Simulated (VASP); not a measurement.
# Mg33S31 (a cell with a defect) in VASP: a series of runs

The runs below take Mg33S31 (a cell with a defect) through single point, with PBEsol.

Program: VASP 6.6.1. These are calculated values, not measurements. Logs are shortened: lines on timing, memory, paths and dates and some standing lists are left out, and cuts for length are marked.

## (1) The cell of the first run

The cell holds a defect, 64 atoms: a = 10.364 Å, b = 10.364 Å, c = 10.364 Å, α = 90.00°, β = 90.00°, γ = 90.00°.

## (2) Single point, PBEsol

INCAR

```
SYSTEM = Mg33S31
ALGO = Normal ; EDIFF = 1E-6
ENCUT = 520 ; GGA = PS
ISIF = 2 ; ISMEAR = -1
ISYM = 0 ; LASPH = .TRUE.
LCHARG = .TRUE. ; LELF = .TRUE.
LREAL = Auto ; LVHAR = .TRUE.
LWAVE = .FALSE. ; NBANDS = 164
NELECT = 254.0 ; NELM = 60
PREC = Accurate ; SIGMA = 0.05
```

KPOINTS

```
Automatic mesh
0
Gamma
  1 1 1
  0.25 0.25 0.25
```

POSCAR

```
Mg33S31
1.0
   10.3639610000      0.0000000000      0.0000000000
    0.0000000000     10.3639610000      0.0000000000
    0.0000000000      0.0000000000     10.3639610000
S Mg
31 33
Direct
    0.2490920000      0.9978920000      0.9979550000
    0.2487430000      0.9890050000      0.5022160000
    0.2486030000      0.5019020000      0.9893270000
    0.7492410000      0.9999900000      0.0006290000
    0.7495550000      0.9982760000      0.5018860000
    0.7489440000      0.5012200000      0.9993910000
    0.7607380000      0.5009790000      0.5018520000
    0.9956560000      0.2491970000      0.0028070000
    0.9811270000      0.2377070000      0.5029020000
    0.9990550000      0.7504000000      0.9984470000
    0.0032350000      0.7467650000      0.4990920000
    0.4992180000      0.2505060000      0.0051370000
    0.4973250000      0.2539500000      0.5046360000
    0.5008770000      0.7525730000      0.0023840000
    0.5119840000      0.7654970000      0.5021660000
    0.9955300000      0.0024490000      0.2494520000
    0.9993950000      0.9977950000      0.7510850000
    0.9799570000      0.5025730000      0.2379470000
    0.0043040000      0.4986790000      0.7466250000
    0.4989950000      0.0040130000      0.2513120000
    0.5012170000      0.0013430000      0.7536720000
    0.4951770000      0.5033480000      0.2568710000
    0.5120900000      0.5012200000      0.7671450000
    0.2462580000      0.2529200000      0.2531030000
    0.2469350000      0.2417460000      0.7698430000
    0.2463370000      0.7698270000      0.2417260000
    0.2526000000      0.7479850000      0.7486620000
    0.7452740000      0.2506800000      0.2514140000
    0.7480160000      0.2486730000      0.7546390000
    0.7474030000      0.7537220000      0.2492220000
    0.7520420000      0.7500790000      0.7510060000
    0.2928170000      0.4527300000      0.4508810000
    0.9998010000      0.9997090000      0.0001370000
    0.9973060000      0.9929240000      0.4996920000
    0.9970030000      0.4991010000      0.9927620000
    0.0266360000      0.4873080000      0.4869490000
    0.4983570000      0.0019730000      0.0029760000
    0.5000630000      0.0073180000      0.5023670000
    0.4989950000      0.5013930000      0.0091380000
    0.5255920000      0.5240520000      0.5265050000
    0.2476080000      0.2493100000      0.0099090000
    0.2232600000      0.2232900000      0.5270080000
    0.2505990000      0.7522810000      0.9940200000
    0.2611010000      0.7224260000      0.4910730000
    0.7471070000      0.2513420000      0.0035920000
    0.7412680000      0.2486980000      0.5025020000
    0.7499830000      0.7497480000      0.0002170000
    0.7568700000      0.7513330000      0.4998000000
    0.2474390000      0.0098660000      0.2493630000
    0.2507680000      0.9938240000      0.7523890000
    0.2206700000      0.5275880000      0.2223490000
    0.2625770000      0.4902790000      0.7202500000
    0.7468900000      0.0027770000      0.2520380000
    0.7503740000      0.9994140000      0.7504150000
    0.7399010000      0.5016260000      0.2502080000
    0.7574220000      0.4990580000      0.7520040000
    0.9971630000      0.2534190000      0.2540490000
    0.9971140000      0.2495380000      0.7533090000
    0.9963310000      0.7532730000      0.2501850000
    0.0036210000      0.7474080000      0.7479950000
    0.4948050000      0.2539020000      0.2553230000
    0.4969720000      0.2524030000      0.7541920000
    0.4963030000      0.7531400000      0.2536690000
    0.5001970000      0.7517340000      0.7527000000
```

Potentials or basis: VASP PAW PBE potentials, release 64 (S, Mg).

Run with:

```console
$ cat potpaw_PBE.64/S/POTCAR potpaw_PBE.64/Mg/POTCAR > POTCAR
$ mpirun -np 1 vasp_std > vasp.out
```

OUTCAR:

```text
SYSTEM = Mg33S31
   EDIFF = 1E-6
   ENCUT = 520
   GGA = PS
   ISIF = 2
   ISMEAR = -1
   ISYM = 0
   LASPH = .TRUE.
   LREAL = Auto
   NELECT = 254.0
   NELM = 60
   PREC = Accurate

 ion  position               nearest neighbor table
   1  0.249  0.998  0.998-  50 2.55  43 2.55  33 2.58  37 2.58  49 2.61  41 2.61
   2  0.249  0.989  0.502-  42 2.46  50 2.59  34 2.61  38 2.61  49 2.63  44 2.77
   3  0.249  0.502  0.989-  51 2.45  43 2.60  39 2.60  35 2.61  41 2.63  52 2.80
   4  0.749  1.000  0.001-  54 2.59  47 2.59  33 2.60  37 2.60  45 2.61  53 2.61
   5  0.750  0.998  0.502-  48 2.56  34 2.57  54 2.58  38 2.59  53 2.59  46 2.60
   6  0.749  0.501  0.999-  56 2.57  35 2.57  47 2.58  45 2.59  39 2.59  55 2.60
   7  0.761  0.501  0.502-  40 2.46  56 2.59  48 2.60  55 2.62  46 2.62  36 2.76
   8  0.996  0.249  0.003-  45 2.58  58 2.59  33 2.59  35 2.59  57 2.60  41 2.61
   9  0.981  0.238  0.503-  46 2.49  42 2.53  34 2.54  57 2.59  58 2.60  36 2.63
  10  0.999  0.750  0.998-  47 2.58  33 2.58  60 2.60  35 2.61  43 2.61  59 2.61
  11  0.003  0.747  0.499-  34 2.55  48 2.55  60 2.58  59 2.58  44 2.69  36 2.70
  12  0.499  0.251  0.005-  45 2.57  37 2.58  61 2.59  39 2.60  62 2.60  41 2.61
  13  0.497  0.254  0.505-  46 2.53  38 2.56  61 2.58  62 2.59  40 2.82  42 2.87  32 3.01
  14  0.501  0.753  0.002-  47 2.58  37 2.58  64 2.59  43 2.60  39 2.60  63 2.60
  15  0.512  0.765  0.502-  38 2.51  40 2.52  48 2.54  63 2.58  64 2.60  44 2.64
  16  0.996  0.002  0.249-  53 2.58  59 2.58  33 2.58  34 2.60  57 2.60  49 2.61
  17  0.999  0.998  0.751-  54 2.58  33 2.58  60 2.60  50 2.61  34 2.61  58 2.61
[... 66 lines left out ...]
  58  0.997  0.250  0.753-  29 2.58  19 2.58   8 2.59  25 2.60   9 2.60  17 2.61  42 3.33  35 3.58
                            56 3.59  33 3.64  54 3.64
  59  0.996  0.753  0.250-  30 2.58  11 2.58  16 2.58  26 2.60  18 2.61  10 2.61  51 3.31  48 3.58
                            34 3.59  47 3.64  33 3.64  53 3.66
  60  0.004  0.747  0.748-  19 2.58  11 2.58  27 2.58  17 2.60  10 2.60  31 2.61  43 3.61  35 3.61
                            50 3.62  34 3.62  56 3.62  48 3.63
  61  0.495  0.254  0.255-  24 2.58  13 2.58  22 2.59  20 2.59  12 2.59  28 2.60  32 3.57  49 3.60
                            41 3.61  55 3.61  38 3.62  46 3.62  39 3.62
  62  0.497  0.252  0.754-  13 2.59  23 2.59  25 2.60  12 2.60  29 2.60  21 2.60  52 3.48  46 3.64
                            38 3.64
  63  0.496  0.753  0.254-  15 2.58  22 2.59  26 2.60  20 2.60  30 2.60  14 2.60  44 3.48  55 3.63
                            39 3.64
  64  0.500  0.752  0.753-  27 2.57  21 2.59  14 2.59  15 2.60  23 2.60  31 2.61  40 3.34  43 3.60
                            50 3.60  47 3.64  54 3.65

IMPORTANT INFORMATION: All symmetrisations will be switched off!
NOSYMM: (Re-)initialisation of all symmetry stuff for point group C_1.

----------------------------------------------------------------------------------------

                                     Primitive cell

  volume of cell :    1113.2105

  direct lattice vectors                    reciprocal lattice vectors
    10.363961000  0.000000000  0.000000000     0.096488206  0.000000000  0.000000000
     0.000000000 10.363961000  0.000000000     0.000000000  0.096488206  0.000000000
     0.000000000  0.000000000 10.363961000     0.000000000  0.000000000  0.096488206

  length of vectors
    10.363961000 10.363961000 10.363961000     0.096488206  0.096488206  0.096488206

  position of ions in fractional coordinates (direct lattice)
     0.249092000  0.997892000  0.997955000
     0.248743000  0.989005000  0.502216000
     0.248603000  0.501902000  0.989327000
     0.749241000  0.999990000  0.000629000
     0.749555000  0.998276000  0.501886000
     0.748944000  0.501220000  0.999391000
[... 56 lines left out ...]
     0.496303000  0.753140000  0.253669000
     0.500197000  0.751734000  0.752700000

  ion indices of the primitive-cell ions
   primitive index   ion index
                 1           1
                 2           2
                 3           3
                 4           4
                 5           5
                 6           6
[... 56 lines left out ...]
                63          63
                64          64

----------------------------------------------------------------------------------------

 KPOINTS: Automatic mesh

Automatic generation of k-mesh.
 Grid dimensions read from file:
 generate k-points for:    1    1    1

 Generating k-lattice:

  Cartesian coordinates                     Fractional coordinates (reciprocal lattice)
     0.096488206  0.000000000  0.000000000     1.000000000  0.000000000  0.000000000
     0.000000000  0.096488206  0.000000000     0.000000000  1.000000000  0.000000000
     0.000000000  0.000000000  0.096488206     0.000000000  0.000000000  1.000000000

  Length of vectors
     0.096488206  0.096488206  0.096488206

  Shift w.r.t. Gamma in fractional coordinates (k-lattice)
     0.250000000  0.250000000  0.250000000

 Subroutine IBZKPT returns following result:
 ===========================================

 Found      4 irreducible k-points:

 Following reciprocal coordinates:
            Coordinates               Weight
  0.250000  0.250000  0.250000      2.000000
 -0.250000  0.250000  0.250000      2.000000
 -0.250000 -0.250000  0.250000      2.000000
  0.250000 -0.250000  0.250000      2.000000
   k-points           NKPTS =      4   k-points in BZ     NKDIM =      4   number of bands    NBANDS=    164
   number of dos      NEDOS =    301   number of ions     NIONS =     64
   total plane-waves  NPLWV = 512000
   dimension x,y,z NGX =    80 NGY =   80 NGZ =   80
   dimension x,y,z NGXF=   160 NGYF=  160 NGZF=  160
   ions per type =              31  33
   NGX,Y,Z   is equivalent  to a cutoff of  12.83, 12.83, 12.83 a.u.
   NGXF,Y,Z  is equivalent  to a cutoff of  25.67, 25.67, 25.67 a.u.
 SYSTEM =  Mg33S31
   PREC   = accura    normal or accurate (medium, high low for compatibility)
   ISTART =      0    job   : 0-new  1-cont  2-samecut
   ICHARG =      2    charge: 1-file 2-atom 10-const
   ISPIN  =      1    spin polarized calculation?
   LNONCOLLINEAR =      F non collinear calculations
   LSORBIT =      F    spin-orbit coupling
   LASPH  =      T    aspherical Exc in radial PAW
   ENCUT  =  520.0 eV  38.22 Ry    6.18 a.u.  19.27 19.27 19.27*2*pi/ulx,y,z
   NELM   =     60;   NELMIN=  2; NELMDL= -5     # of ELM steps
   EDIFF  = 0.1E-05   stopping-criterion for ELM
   LREAL  =      T    real-space projection
   EDIFFG = 0.1E-04   stopping-criterion for IOM
   NSW    =      0    number of steps for IOM
   IBRION =     -1    ionic relax: 0-MD 1-quasi-New 2-CG
   NFREE  =      0    steps in history (QN), initial steepest desc. (CG)
   ISIF   =      2    stress and relaxation
   ISYM   =      0    0-nonsym 1-usesym 2-fastsym
   POTIM  = 0.5000    time-step for ionic-motion
   TEBEG  =    0.0;   TEEND  =   0.0 temperature during run
   PSTRESS=    0.0 pullay stress
   NELECT =     254.0000    total number of electrons
   NUPDOWN=      -1.0000    fix difference up-down
   EMIN   =  10.00;   EMAX   =-10.00  energy-range for DOS
   EFERMI =   0.00;   METHOD = LEGACY
   ISMEAR =    -1;   SIGMA  =   0.05  broadening in eV -4-tet -1-fermi 0-gaus
   EFERMI_NEDOS =   21; number of points for ismear=-14 and -15
   IALGO  =     38    algorithm
   IMIX   =      4    mixing-type and parameters
     AMIX     =   0.40;   BMIX     =  1.00
     AMIX_MAG =   1.60;   BMIX_MAG =  1.00
  volume/ion in A,a.u.               =      17.39       117.38
  Fermi-wavevector in a.u.,A,eV,Ry     =   1.000369  1.890424 13.615874  1.000738
  Thomas-Fermi vector in A             =   2.132721
   LORBIT       =      0    0 simple, 1 ext, 2 COOP (PROOUT), +10 PAW based schemes
   GGA     = PS    functional components
   LHFCALC =     F    Hartree Fock is set to
   AEXX    =    0.0000 exact exchange contribution
   IVDW    =     0    specifies the selected vdW correction
   LEPSILON=     F    determine dielectric tensor
   LRPA    =     F    only Hartree local field effects (RPA)
 non-spin polarized calculation
  energy-cutoff  :      520.00
  volume of cell :     1113.21
 maximum number of plane-waves:     30028
 NGX is ok and might be reduce to    80

 number of electron     253.9999999 magnetization

 Free energy of the ion-electron system (eV)
  ---------------------------------------------------
  ext. energy  EPLUGINS =         0.00000000
  ---------------------------------------------------
  free energy    TOTEN  =      -266.98614454 eV

  energy without entropy =     -266.95912122  energy(sigma->0) =     -266.97263288

 E-fermi :   6.7137     XC(G=0):  -9.9101

 val. band max:        6.5564279251   @ k =   0.2500  -0.2500   0.2500
 cond. band min:       6.8232903761   @ k =  -0.2500   0.2500   0.2500
 fundamental gap:      0.2668624510
 Fermi energy:         6.7137200292

 k-point     1 :       0.2500    0.2500    0.2500
  band No.  band energies     occupation
      1      -8.9251      2.00000
      2      -8.5655      2.00000
      3      -8.5552      2.00000
      4      -8.4876      2.00000
      5      -8.2408      2.00000
      6      -8.2191      2.00000
[... 557 lines left out ...]
    138       8.3445      0.00000
    139       8.3804      0.00000
 [bands above 139 left out]

------------------------ aborting loop because EDIFF is reached ----------------------------------------

  FORCE on cell =-STRESS in cart. coord.  units (eV):
  Direction    XX          YY          ZZ          XY          YZ          ZX
  --------------------------------------------------------------------------------------
  -------------------------------------------------------------------------------------
  Total       28.2611386     27.9669964     27.9830473      4.9684540     -4.7906293      5.5497205
  in kB       40.6745660     40.2512247     40.2743258      7.1507986     -6.8948661      7.9873807
  external PRESSURE =      40.4000388 kB  Pullay stress =       0.0000000 kB

 VOLUME and BASIS-vectors are now :
 -----------------------------------------------------------------------------
  energy-cutoff  :      520.00
  volume of cell :     1113.21
      direct lattice vectors                 reciprocal lattice vectors
    10.363961000  0.000000000  0.000000000     0.096488206  0.000000000  0.000000000
     0.000000000 10.363961000  0.000000000     0.000000000  0.096488206  0.000000000
     0.000000000  0.000000000 10.363961000     0.000000000  0.000000000  0.096488206

 POSITION                                       TOTAL-FORCE (eV/Angst)
 -----------------------------------------------------------------------------------
      2.58158     10.34211     10.34277        -0.035699      0.062184      0.067161
      2.57796     10.25001      5.20495         0.006488      0.028787     -0.004702
      2.57651      5.20169     10.25335        -0.002604     -0.006030      0.013873
      7.76510     10.36386      0.00652         0.004262      0.000888      0.007919
      7.76836     10.34609      5.20153         0.051416      0.000443     -0.007658
      7.76203      5.19462     10.35765         0.048464     -0.008778     -0.004492
[... 56 lines left out ...]
      5.14366      7.80551      2.62902         0.002050     -0.017039     -0.024879
      5.18402      7.79094      7.80095         0.022173      0.018489      0.018601
 -----------------------------------------------------------------------------------
    total drift:                               -0.000377      0.015392      0.007983

  FREE ENERGIE OF THE ION-ELECTRON SYSTEM (eV)
  ---------------------------------------------------
  free  energy   TOTEN  =      -266.9861445418 eV

  energy  without entropy=     -266.9591212197  energy(sigma->0) =     -266.97263288
```

It took 27 min on 1 thread of Intel Xeon Platinum 8375C at 2.90GHz (Ice Lake), shared host; peak memory 1.2 GiB.

Results:

```yaml
Free_energy: -266.9861 eV
Largest_force: 0.166 eV/Å
```

Forces in eV/Å, atoms in the order of the input:
```
S   -0.036  0.062  0.067
S    0.006  0.029 -0.005
S   -0.003 -0.006  0.014
S    0.004  0.001  0.008
S    0.051  0.000 -0.008
S    0.048 -0.009 -0.004
S    0.010 -0.019 -0.018
S    0.019 -0.021 -0.001
S    0.033  0.035 -0.021
S    0.010  0.005  0.011
S    0.000 -0.011 -0.036
S   -0.024 -0.002 -0.009
S   -0.073 -0.021  0.019
S   -0.014  0.019  0.034
S   -0.084  0.057  0.021
S    0.015  0.000 -0.013
S    0.004  0.017 -0.003
S    0.023 -0.029  0.034
S   -0.019 -0.044 -0.010
S   -0.018 -0.009  0.003
S   -0.014  0.026  0.013
S   -0.055  0.029 -0.048
S   -0.075  0.015  0.060
S   -0.046  0.045  0.049
S    0.061 -0.070 -0.094
S    0.063 -0.096 -0.060
S   -0.007 -0.036 -0.050
S    0.007  0.000  0.006
S    0.011  0.002 -0.012
S    0.001 -0.006  0.011
S    0.001  0.017  0.012
Mg   0.155  0.042  0.043
Mg  -0.015  0.005  0.006
Mg  -0.007 -0.053 -0.007
Mg  -0.012 -0.004 -0.041
Mg  -0.054  0.069  0.070
Mg   0.017 -0.008 -0.013
Mg   0.002  0.032  0.009
Mg   0.017  0.007  0.028
Mg   0.016 -0.024 -0.036
Mg   0.000  0.005 -0.026
Mg   0.006 -0.074  0.055
Mg   0.007 -0.013  0.025
Mg  -0.024 -0.004 -0.008
Mg   0.005 -0.005 -0.014
Mg  -0.031  0.008  0.011
Mg  -0.007  0.007 -0.003
Mg   0.040 -0.002 -0.002
Mg   0.000 -0.031  0.007
Mg   0.012  0.020 -0.010
Mg   0.016  0.050 -0.056
Mg  -0.032 -0.003  0.013
Mg   0.007 -0.012 -0.012
Mg  -0.012  0.002  0.012
Mg  -0.022  0.012 -0.005
Mg   0.035 -0.002  0.009
Mg  -0.034 -0.025 -0.037
Mg  -0.012  0.035  0.021
Mg  -0.010  0.013  0.029
Mg  -0.020 -0.026 -0.026
Mg   0.028  0.016  0.013
Mg   0.004 -0.019 -0.018
Mg   0.002 -0.017 -0.025
Mg   0.022  0.018  0.019
```

Caveat: the cell carries a net charge on a neutralising background, which shifts energy and pressure; the cell is charged against a uniform background, so pressure and absolute levels hang on convention; the PAW data sets were made with another functional, which shifts forces and pressure a little.

(Continued in part 2 of 2.)
